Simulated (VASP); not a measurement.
# ZnS in VASP: single point with PBE

Aim: the single point of ZnS with PBE.

Program: VASP 6.6.1. These are calculated values, not measurements. Logs are shortened: lines on timing, memory, paths and dates and some standing lists are left out, and cuts for length are marked.

## Step 1: The cell of the first run

The cell holds a slab with vacuum, 8 atoms: a = 3.849 Å, b = 5.444 Å, c = 19.774 Å, α = 90.00°, β = 90.00°, γ = 90.00°.

## Step 2: Single point, PBE

Contents of INCAR:

```
SYSTEM = ZnS
PREC = Accurate
ENCUT = 400
EDIFF = 1E-6
ISMEAR = 0
SIGMA = 0.03
LREAL = .FALSE.
LASPH = .TRUE.
NELM = 120
ALGO = Normal
ISIF = 2
LWAVE = .FALSE.
LCHARG = .TRUE.
LDIPOL = .TRUE.
IDIPOL = 3
DIPOL = 0.5 0.5 0.500
GGA = PE
LELF = .TRUE.
LVHAR = .TRUE.
LVACPOTAV = .TRUE.
NBANDS = 46
GGA_COMPAT = .FALSE.
NELMDL = -8
```

Contents of KPOINTS:

```
Automatic mesh
0
G
  8 6 1
  0 0 0
```

Contents of POSCAR:

```
ZnS
1.0
    3.8492408840      0.0000000000      0.0000000000
    0.0000000000      5.4436486844      0.0000000000
    0.0000000000      0.0000000000     19.7738156074
Zn S
4 4
Direct
    0.0000000000      0.0470376679      0.3769225083
    0.5000000000      0.4797965290      0.4446348213
    0.0000000000     -0.0202036217      0.5553677079
    0.5000000000      0.5470375148      0.6230800720
    0.5000000000      0.2424832121      0.3468121298
    0.0000000000      0.7306828696      0.4538305297
    0.5000000000      0.2306827763      0.5461720681
    0.0000000000      0.7424830520      0.6531904161
```

Potentials or basis: VASP PAW PBE potentials, release 64 (Zn, S).

Started as:

```
> cat potpaw_PBE.64/Zn/POTCAR potpaw_PBE.64/S/POTCAR > POTCAR
> mpirun -np 1 vasp_std > vasp.out
```

OUTCAR:

```text
SYSTEM = ZnS
   PREC = Accurate
   ENCUT = 400
   EDIFF = 1E-6
   ISMEAR = 0
   LREAL = .FALSE.
   LASPH = .TRUE.
   NELM = 120
   ISIF = 2
   GGA = PE
   NELMDL = -8

 ion  position               nearest neighbor table
   1  0.000  0.047  0.377-   5 2.28   5 2.28   6 2.30
   2  0.500  0.480  0.445-   5 2.33   6 2.37   6 2.37   7 2.42
   3  0.000  0.980  0.555-   8 2.33   7 2.37   7 2.37   6 2.42
   4  0.500  0.547  0.623-   8 2.28   8 2.28   7 2.30
   5  0.500  0.242  0.347-   1 2.28   1 2.28   2 2.33
   6  0.000  0.731  0.454-   1 2.30   2 2.37   2 2.37   3 2.42
   7  0.500  0.231  0.546-   4 2.30   3 2.37   3 2.37   2 2.42
   8  0.000  0.742  0.653-   4 2.28   4 2.28   3 2.33

  LATTYP: Found a simple orthorhombic cell.
 ALAT       =     3.8492408840
 B/A-ratio  =     1.4142135679
 C/A-ratio  =     5.1370688931

  Lattice vectors:

 A1 = (   3.8492408840,   0.0000000000,   0.0000000000)
 A2 = (   0.0000000000,   5.4436486844,   0.0000000000)
 A3 = (   0.0000000000,   0.0000000000,  19.7738156074)

Analysis of symmetry for initial positions (statically):
=====================================================================
 Subroutine PRICEL returns:
 Original cell was already a primitive cell.

 Routine SETGRP: Setting up the symmetry group for a
 simple orthorhombic supercell.

 Subroutine GETGRP returns: Found  4 space group operations
 (whereof  2 operations were pure point group operations)
 out of a pool of  8 trial point group operations.

The static configuration has the point symmetry C_1h.
 The point group associated with its full space group is C_2v.

Analysis of symmetry for dynamics (positions and initial velocities):
=====================================================================
 Subroutine PRICEL returns:
 Original cell was already a primitive cell.

 Routine SETGRP: Setting up the symmetry group for a
 simple orthorhombic supercell.

 Subroutine GETGRP returns: Found  4 space group operations
 (whereof  2 operations were pure point group operations)
 out of a pool of  8 trial point group operations.

The dynamic configuration has the point symmetry C_1h.
 The point group associated with its full space group is C_2v.

 Subroutine INISYM returns: Found  4 space group operations
 (whereof  2 operations are pure point group operations),
 and found     1 'primitive' translations

----------------------------------------------------------------------------------------

                                     Primitive cell

  volume of cell :     414.3389

  direct lattice vectors                    reciprocal lattice vectors
     3.849240884  0.000000000  0.000000000     0.259791484  0.000000000  0.000000000
     0.000000000  5.443648684  0.000000000     0.000000000  0.183700319  0.000000000
     0.000000000  0.000000000 19.773815607     0.000000000  0.000000000  0.050571929

  length of vectors
     3.849240884  5.443648684 19.773815607     0.259791484  0.183700319  0.050571929

  position of ions in fractional coordinates (direct lattice)
     0.000000000  0.047037668  0.376922508
     0.500000000  0.479796529  0.444634821
     0.000000000  0.979796378  0.555367708
     0.500000000  0.547037515  0.623080072
     0.500000000  0.242483212  0.346812130
     0.000000000  0.730682870  0.453830530
     0.500000000  0.230682776  0.546172068
     0.000000000  0.742483052  0.653190416

  ion indices of the primitive-cell ions
   primitive index   ion index
                 1           1
                 2           2
                 3           3
                 4           4
                 5           5
                 6           6
                 7           7
                 8           8

----------------------------------------------------------------------------------------

 KPOINTS: Automatic mesh

Automatic generation of k-mesh.
 Grid dimensions read from file:
 generate k-points for:    8    6    1

 Generating k-lattice:

  Cartesian coordinates                     Fractional coordinates (reciprocal lattice)
     0.032473935  0.000000000  0.000000000     0.125000000  0.000000000  0.000000000
     0.000000000  0.030616720  0.000000000     0.000000000  0.166666667  0.000000000
     0.000000000  0.000000000  0.050571929     0.000000000  0.000000000  1.000000000

  Length of vectors
     0.032473935  0.030616720  0.050571929

  Shift w.r.t. Gamma in fractional coordinates (k-lattice)
     0.000000000  0.000000000  0.000000000

 Subroutine IBZKPT returns following result:
 ===========================================

 Found     20 irreducible k-points:

 Following reciprocal coordinates:
            Coordinates               Weight
  0.000000  0.000000  0.000000      1.000000
  0.125000  0.000000  0.000000      2.000000
  0.250000  0.000000  0.000000      2.000000
  0.375000  0.000000  0.000000      2.000000
  0.500000  0.000000  0.000000      1.000000
  0.000000  0.166667  0.000000      2.000000
[... 12 lines left out ...]
  0.375000  0.500000  0.000000      2.000000
  0.500000  0.500000  0.000000      1.000000
   k-points           NKPTS =     20   k-points in BZ     NKDIM =     20   number of bands    NBANDS=     46
   number of dos      NEDOS =    301   number of ions     NIONS =      8
   total plane-waves  NPLWV = 141120
   dimension x,y,z NGX =    28 NGY =   36 NGZ =  140
   dimension x,y,z NGXF=    56 NGYF=   72 NGZF=  280
   ions per type =               4   4
   NGX,Y,Z   is equivalent  to a cutoff of  12.09, 10.99, 11.77 a.u.
   NGXF,Y,Z  is equivalent  to a cutoff of  24.19, 21.99, 23.54 a.u.
 SYSTEM =  ZnS
   PREC   = accura    normal or accurate (medium, high low for compatibility)
   ISTART =      0    job   : 0-new  1-cont  2-samecut
   ICHARG =      2    charge: 1-file 2-atom 10-const
   ISPIN  =      1    spin polarized calculation?
   LNONCOLLINEAR =      F non collinear calculations
   LSORBIT =      F    spin-orbit coupling
   LASPH  =      T    aspherical Exc in radial PAW
   ENCUT  =  400.0 eV  29.40 Ry    5.42 a.u.   6.28  8.88 32.25*2*pi/ulx,y,z
   NELM   =    120;   NELMIN=  2; NELMDL= -8     # of ELM steps
   EDIFF  = 0.1E-05   stopping-criterion for ELM
   LREAL  =      F    real-space projection
   EDIFFG = 0.1E-04   stopping-criterion for IOM
   NSW    =      0    number of steps for IOM
   IBRION =     -1    ionic relax: 0-MD 1-quasi-New 2-CG
   NFREE  =      0    steps in history (QN), initial steepest desc. (CG)
   ISIF   =      2    stress and relaxation
   ISYM   =      2    0-nonsym 1-usesym 2-fastsym
   POTIM  = 0.5000    time-step for ionic-motion
   TEBEG  =    0.0;   TEEND  =   0.0 temperature during run
   PSTRESS=    0.0 pullay stress
   NELECT =      72.0000    total number of electrons
   NUPDOWN=      -1.0000    fix difference up-down
   EMIN   =  10.00;   EMAX   =-10.00  energy-range for DOS
   EFERMI =   0.00;   METHOD = LEGACY
   ISMEAR =     0;   SIGMA  =   0.03  broadening in eV -4-tet -1-fermi 0-gaus
   EFERMI_NEDOS =   21; number of points for ismear=-14 and -15
   IALGO  =     38    algorithm
   IMIX   =      4    mixing-type and parameters
     AMIX     =   0.40;   BMIX     =  1.00
     AMIX_MAG =   1.60;   BMIX_MAG =  1.00
  volume/ion in A,a.u.               =      51.79       349.51
  Fermi-wavevector in a.u.,A,eV,Ry     =   0.913553  1.726365 11.355139  0.834579
  Thomas-Fermi vector in A             =   2.038078
   LORBIT       =      0    0 simple, 1 ext, 2 COOP (PROOUT), +10 PAW based schemes
   GGA     = PE    functional components
   LHFCALC =     F    Hartree Fock is set to
   AEXX    =    0.0000 exact exchange contribution
   IVDW    =     0    specifies the selected vdW correction
   LEPSILON=     F    determine dielectric tensor
   LRPA    =     F    only Hartree local field effects (RPA)
 non-spin polarized calculation
 Gauss-broadening in eV      SIGMA  =   0.03
  energy-cutoff  :      400.00
  volume of cell :      414.34
 maximum number of plane-waves:      7556
 NGX is ok and might be reduce to    28
   NGX = 13   NGY = 17   NGZ = 65

 dipolmoment           0.000000      0.000000     -0.000000 electrons x Angstroem

 number of electron      72.0000012 magnetization

 dipolmoment           0.000000      0.000000      0.000006 electrons x Angstroem

 Free energy of the ion-electron system (eV)
  ---------------------------------------------------
  ext. energy  EPLUGINS =         0.00000000
  ---------------------------------------------------
  free energy    TOTEN  =       -26.34876504 eV

  energy without entropy =      -26.34876504  energy(sigma->0) =      -26.34876504

 E-fermi :  -2.8326     XC(G=0):  -4.3473

 val. band max:       -2.9986847955   @ k =   0.0000   0.0000   0.0000
 cond. band min:      -0.5679436306   @ k =   0.0000   0.0000   0.0000
 fundamental gap:      2.4307411649
 Fermi energy:        -2.8325550654

 k-point     1 :       0.0000    0.0000    0.0000
  band No.  band energies     occupation
      1     -15.7501      2.00000
      2     -15.1431      2.00000
      3     -14.6475      2.00000
      4     -14.6319      2.00000
      5      -9.3008      2.00000
      6      -9.2906      2.00000
[... 38 lines left out ...]
     45       3.5530      0.00000
     46       3.6989      0.00000

 k-point     2 :       0.1250    0.0000    0.0000
  band No.  band energies     occupation
      1     -15.6784      2.00000
      2     -15.0919      2.00000
      3     -14.6144      2.00000
      4     -14.6109      2.00000
      5      -9.3198      2.00000
      6      -9.2925      2.00000
[... 38 lines left out ...]
     45       3.2364      0.00000
     46       3.2819      0.00000

 k-point     3 :       0.2500    0.0000    0.0000
  band No.  band energies     occupation
      1     -15.4828      2.00000
      2     -14.9723      2.00000
      3     -14.5727      2.00000
      4     -14.5242      2.00000
      5      -9.3369      2.00000
      6      -9.2792      2.00000
[... 822 lines left out ...]
     45       4.0502      0.00000
     46       4.0502      0.00000

 k-point    20 :       0.5000    0.5000    0.0000
  band No.  band energies     occupation
      1     -14.9723      2.00000
      2     -14.9723      2.00000
      3     -14.4378      2.00000
      4     -14.4377      2.00000
      5      -9.1633      2.00000
      6      -9.1633      2.00000
[... 38 lines left out ...]
     45       4.3309      0.00000
     46       4.3309      0.00000

------------------------ aborting loop because EDIFF is reached ----------------------------------------

  FORCE on cell =-STRESS in cart. coord.  units (eV):
  Direction    XX          YY          ZZ          XY          YZ          ZX
  --------------------------------------------------------------------------------------
  -------------------------------------------------------------------------------------
  Total       -1.1041323     -0.3702324     -0.1368632      0.0000000      0.0000000      0.0000000
  in kB       -4.2694905     -1.4316253     -0.5292264      0.0000000      0.0000000      0.0000000
  external PRESSURE =      -2.0767807 kB  Pullay stress =       0.0000000 kB

 VOLUME and BASIS-vectors are now :
 -----------------------------------------------------------------------------
  energy-cutoff  :      400.00
  volume of cell :      414.34
      direct lattice vectors                 reciprocal lattice vectors
     3.849240884  0.000000000  0.000000000     0.259791484  0.000000000  0.000000000
     0.000000000  5.443648684  0.000000000     0.000000000  0.183700319  0.000000000
     0.000000000  0.000000000 19.773815607     0.000000000  0.000000000  0.050571929

 POSITION                                       TOTAL-FORCE (eV/Angst)
 -----------------------------------------------------------------------------------
      0.00000      0.25606      7.45320         0.000000      0.004715     -0.003020
      1.92462      2.61184      8.79213         0.000000     -0.003569     -0.003379
      0.00000      5.33367     10.98174         0.000000     -0.003569      0.003379
      1.92462      2.97788     12.32067         0.000000      0.004715      0.003020
      1.92462      1.31999      6.85780         0.000000      0.006166     -0.021137
      0.00000      3.97758      8.97396         0.000000     -0.007312      0.005405
      1.92462      1.25576     10.79991         0.000000     -0.007312     -0.005405
      0.00000      4.04182     12.91607         0.000000      0.006166      0.021137
 -----------------------------------------------------------------------------------
    total drift:                                0.000000      0.002151      0.000844

  FREE ENERGIE OF THE ION-ELECTRON SYSTEM (eV)
  ---------------------------------------------------
  free  energy   TOTEN  =       -26.3487650438 eV

  energy  without entropy=      -26.3487650438  energy(sigma->0) =      -26.34876504

 vacuum level on the upper side and lower side of the slab         3.094         3.094
```

Run time: 7.5 min. Hardware: 1 thread of Oxide Virtual Turin-like, shared host; peak memory 0.45 GiB.

Results:

```yaml
Free_energy: -26.3488 eV
Largest_force: 0.022 eV/Å
Band_gap_on_the_k_mesh: 2.43 eV
```

Forces in eV/Å, atoms in the order of the input:
```
Zn   0.000  0.005 -0.003
Zn   0.000 -0.004 -0.003
Zn   0.000 -0.004  0.003
Zn   0.000  0.005  0.003
S    0.000  0.006 -0.021
S    0.000 -0.007  0.005
S    0.000 -0.007 -0.005
S    0.000  0.006  0.021
```
